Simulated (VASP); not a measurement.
# C (C2/m) in VASP: single point with r2SCAN

Aim: the single point of C with r2SCAN.

Program: VASP 6.6.1. These are calculated values, not measurements. Logs are shortened: lines on timing, memory, paths and dates and some standing lists are left out, and cuts for length are marked.

## 1. The cell of the first run

The structure is monoclinic, space group C2/m (No. 12). Conventional cell: a = 2.456 Å, b = 7.124 Å, c = 2.456 Å, α = 90.00°, β = 120.00°, γ = 90.00°. C (site symmetry m) has 3 C at 1.32 to 1.49 Å within 1.8 Å.

## 2. Single point, r2SCAN (atom 1 (C) moved by (+0.100, +0.000) A along [1 1 0] and z)

Contents of POSCAR:

```
C
1.0
    0.0000000000      2.1267565396      3.5617636613
    1.2279212041      0.0000000000      3.5617636613
    1.2279212041      2.1267565396      0.0000000000
C
2
Direct
    0.1545351525      0.8454648475      0.2121208330
    0.8332960723      0.1667039277      0.8332960723
```

Contents of INCAR.step1:

```
PREC = Accurate
ENCUT = 520
ISMEAR = 0
SIGMA = 0.05
LREAL = False
LASPH = True
NELM = 80
NBANDS = 11
GGA = PE
ALGO = Normal
EDIFF = 1E-4
LWAVE = True
LCHARG = False
```

Contents of INCAR.step2:

```
PREC = Accurate
ENCUT = 520
EDIFF = 1E-6
ISMEAR = 0
SIGMA = 0.05
LREAL = False
LASPH = True
NELM = 80
ALGO = Normal
ISIF = 2
LWAVE = False
LCHARG = False
METAGGA = R2SCAN
LMIXTAU = True
NBANDS = 11
ISTART = 1
```

Contents of KPOINTS:

```
regular mesh
0
Gamma
  14 14 14
```

Potentials or basis: VASP PAW PBE potentials, release 64 (C).

Started as:

```
cat potpaw_PBE.64/C/POTCAR > POTCAR
cp INCAR.step1 INCAR
mpirun -np 1 vasp_std > vasp.out
cp INCAR.step2 INCAR
mpirun -np 1 vasp_std > vasp.out
```

OUTCAR:

```text
PREC = Accurate
   ENCUT = 520
   EDIFF = 1E-6
   ISMEAR = 0
   LREAL = False
   LASPH = True
   NELM = 80
   ISIF = 2
   METAGGA = R2SCAN
   ISTART = 1

 ion  position               nearest neighbor table
   1  0.155  0.845  0.212-   2 1.32   2 1.45   2 1.49
   2  0.833  0.167  0.833-   1 1.32   1 1.45   1 1.49

  LATTYP: Found a face centered orthorhombic cell.
 ALAT       =     2.4558424082
 B/A-ratio  =     1.7319975683
 C/A-ratio  =     2.9006451305

  Lattice vectors:

 A1 = (   0.0000000000,   2.1267565396,   3.5617636613)
 A2 = (   1.2279212041,   0.0000000000,   3.5617636613)
 A3 = (   1.2279212041,   2.1267565396,   0.0000000000)

Analysis of symmetry for initial positions (statically):
=====================================================================
 Subroutine PRICEL returns:
 Original cell was already a primitive cell.

 Routine SETGRP: Setting up the symmetry group for a
 face centered orthorhombic supercell.

 Subroutine GETGRP returns: Found  4 space group operations
 (whereof  2 operations were pure point group operations)
 out of a pool of  8 trial point group operations.

The static configuration has the point symmetry C_1h.
 The point group associated with its full space group is C_2h.

Analysis of symmetry for dynamics (positions and initial velocities):
=====================================================================
 Subroutine PRICEL returns:
 Original cell was already a primitive cell.

 Routine SETGRP: Setting up the symmetry group for a
 face centered orthorhombic supercell.

 Subroutine GETGRP returns: Found  4 space group operations
 (whereof  2 operations were pure point group operations)
 out of a pool of  8 trial point group operations.

The dynamic configuration has the point symmetry C_1h.
 The point group associated with its full space group is C_2h.

 Subroutine INISYM returns: Found  4 space group operations
 (whereof  2 operations are pure point group operations),
 and found     1 'primitive' translations

----------------------------------------------------------------------------------------

                                     Primitive cell

  volume of cell :      18.6030

  direct lattice vectors                    reciprocal lattice vectors
     0.000000000  2.126756540  3.561763661    -0.407192252  0.235099783  0.140379893
     1.227921204  0.000000000  3.561763661     0.407192252 -0.235099783  0.140379893
     1.227921204  2.126756540  0.000000000     0.407192252  0.235099783 -0.140379893

  length of vectors
[... 90 lines left out ...]
   POTIM  = 0.5000    time-step for ionic-motion
   TEBEG  =    0.0;   TEEND  =   0.0 temperature during run
   PSTRESS=    0.0 pullay stress
   NELECT =       8.0000    total number of electrons
   NUPDOWN=      -1.0000    fix difference up-down
   EMIN   =  10.00;   EMAX   =-10.00  energy-range for DOS
   EFERMI =   0.00;   METHOD = LEGACY
   ISMEAR =     0;   SIGMA  =   0.05  broadening in eV -4-tet -1-fermi 0-gaus
   EFERMI_NEDOS =   21; number of points for ismear=-14 and -15
   IALGO  =     38    algorithm
   IMIX   =      4    mixing-type and parameters
     AMIX     =   0.40;   BMIX     =  1.00
     AMIX_MAG =   1.60;   BMIX_MAG =  1.00
  volume/ion in A,a.u.               =       9.30        62.77
  Fermi-wavevector in a.u.,A,eV,Ry     =   1.235692  2.335120 20.775221  1.526936
  Thomas-Fermi vector in A             =   2.370331
   LORBIT       =      0    0 simple, 1 ext, 2 COOP (PROOUT), +10 PAW based schemes
   METAGGA = R2SCAN    functional components
   LHFCALC =     F    Hartree Fock is set to
   AEXX    =    0.0000 exact exchange contribution
   IVDW    =     0    specifies the selected vdW correction
   LEPSILON=     F    determine dielectric tensor
   LRPA    =     F    only Hartree local field effects (RPA)
 non-spin polarized calculation
 Gauss-broadening in eV      SIGMA  =   0.05
  energy-cutoff  :      520.00
  volume of cell :       18.60
 maximum number of plane-waves:       522
   NGX = 15   NGY = 13   NGZ =  9

 number of electron       8.0000000 magnetization

 Free energy of the ion-electron system (eV)
  ---------------------------------------------------
  ext. energy  EPLUGINS =         0.00000000
  ---------------------------------------------------
  free energy    TOTEN  =       -19.57595413 eV

  energy without entropy =      -19.57595326  energy(sigma->0) =      -19.57595369

 E-fermi :   4.1414     XC(G=0): -10.7054

 val. band max:        4.0341794523   @ k =   0.3571  -0.3571   0.3571
 cond. band min:       4.2480908781   @ k =   0.3571  -0.3571   0.3571
 fundamental gap:      0.2139114258
 Fermi energy:         4.1413613350

 k-point     1 :       0.0000    0.0000    0.0000
  band No.  band energies     occupation
      1     -16.7752      2.00000
      2      -3.2050      2.00000
      3      -0.5449      2.00000
      4       2.6249      2.00000
      5       8.1144      0.00000
      6      10.8807      0.00000
      7      14.7982      0.00000
      8      16.7318      0.00000
      9      17.7315      0.00000
     10      28.0479      0.00000
     11      28.7842      0.00000
[... 309 lines left out ...]
 k-point    24 :      -0.3571   -0.3571   -0.2857
  band No.  band energies     occupation
      1     -14.7109      2.00000
      2      -5.4212      2.00000
      3      -1.3726      2.00000
      4      -0.7412      2.00000
      5      10.4507      0.00000
      6      12.1874      0.00000
      7      13.0682      0.00000
      8      18.6141      0.00000
      9      20.8885      0.00000
     10      24.2110      0.00000
     11      28.1287      0.00000

 [... further k-points ...]

------------------------ aborting loop because EDIFF is reached ----------------------------------------

  FORCE on cell =-STRESS in cart. coord.  units (eV):
  Direction    XX          YY          ZZ          XY          YZ          ZX
  --------------------------------------------------------------------------------------
  -------------------------------------------------------------------------------------
  Total        1.8113101      0.0937725     -0.0186903      0.9430841      0.0000000      0.0000000
  in kB      155.9983590      8.0761226     -1.6096915     81.2227437      0.0000000      0.0000000
  external PRESSURE =      54.1549300 kB  Pullay stress =       0.0000000 kB

 VOLUME and BASIS-vectors are now :
 -----------------------------------------------------------------------------
  energy-cutoff  :      520.00
  volume of cell :       18.60
      direct lattice vectors                 reciprocal lattice vectors
     0.000000000  2.126756540  3.561763661    -0.407192252  0.235099783  0.140379893
     1.227921204  0.000000000  3.561763661     0.407192252 -0.235099783  0.140379893
     1.227921204  2.126756540  0.000000000     0.407192252  0.235099783 -0.140379893

 POSITION                                       TOTAL-FORCE (eV/Angst)
 -----------------------------------------------------------------------------------
      1.29863      0.77979      3.56176        -4.606331     -3.968598      0.000000
      1.22792      3.54444      3.56176         4.606331      3.968598      0.000000
 -----------------------------------------------------------------------------------
    total drift:                                0.000012      0.000007     -0.000009

  FREE ENERGIE OF THE ION-ELECTRON SYSTEM (eV)
  ---------------------------------------------------
  free  energy   TOTEN  =       -19.5759541267 eV

  energy  without entropy=      -19.5759532558  energy(sigma->0) =      -19.57595369
```

OSZICAR.step1:

```text
N       E                     dE             d eps       ncg     rms          rms(c)
DAV:   1     0.189748168100E+01    0.18975E+01   -0.41236E+03 16678   0.646E+02
DAV:   2    -0.189696715369E+02   -0.20867E+02   -0.20060E+02 21484   0.122E+02
DAV:   3    -0.194607405040E+02   -0.49107E+00   -0.49017E+00 20603   0.154E+01
DAV:   4    -0.194627546422E+02   -0.20141E-02   -0.20140E-02 19140   0.119E+00
DAV:   5    -0.194627642146E+02   -0.95723E-05   -0.95722E-05 20868   0.737E-02    0.659E+00
DAV:   6    -0.184549174825E+02    0.10078E+01   -0.84452E-01 18665   0.552E+00    0.381E+00
DAV:   7    -0.181361622281E+02    0.31876E+00   -0.96436E-01 19214   0.591E+00    0.110E+00
DAV:   8    -0.181408345725E+02   -0.46723E-02   -0.26061E-02 18312   0.107E+00    0.135E-01
DAV:   9    -0.181404492607E+02    0.38531E-03   -0.10388E-03 20022   0.215E-01    0.618E-02
DAV:  10    -0.181405393530E+02   -0.90092E-04   -0.14752E-04 18390   0.886E-02
   1 F= -.18140539E+02 E0= -.18140539E+02  d E =-.122984E-05
```

Wall time 9.5 min (1 thread of Intel Xeon 8259CL, shared host); peak memory 0.24 GiB.

What came out:

```yaml
Free_energy: -19.5760 eV
Pressure: 5.4 GPa
Largest_force: 6.080 eV/Å
```

Forces on the atoms (eV/Å):
```
C   -4.606 -3.969  0.000
C    4.606  3.969  0.000
```

Stress tensor (GPa, compression positive):
```
15.60  8.12  0.00
 8.12  0.81  0.00
 0.00  0.00 -0.16
```

Caveat: the cell differs from its parent crystal (atom 1 (C) moved by (+0.100, +0.000) A along [1 1 0] and z); the stress differs along the axes, from -0 to 16 GPa; the PAW data sets were made with another functional, which shifts forces and pressure a little.
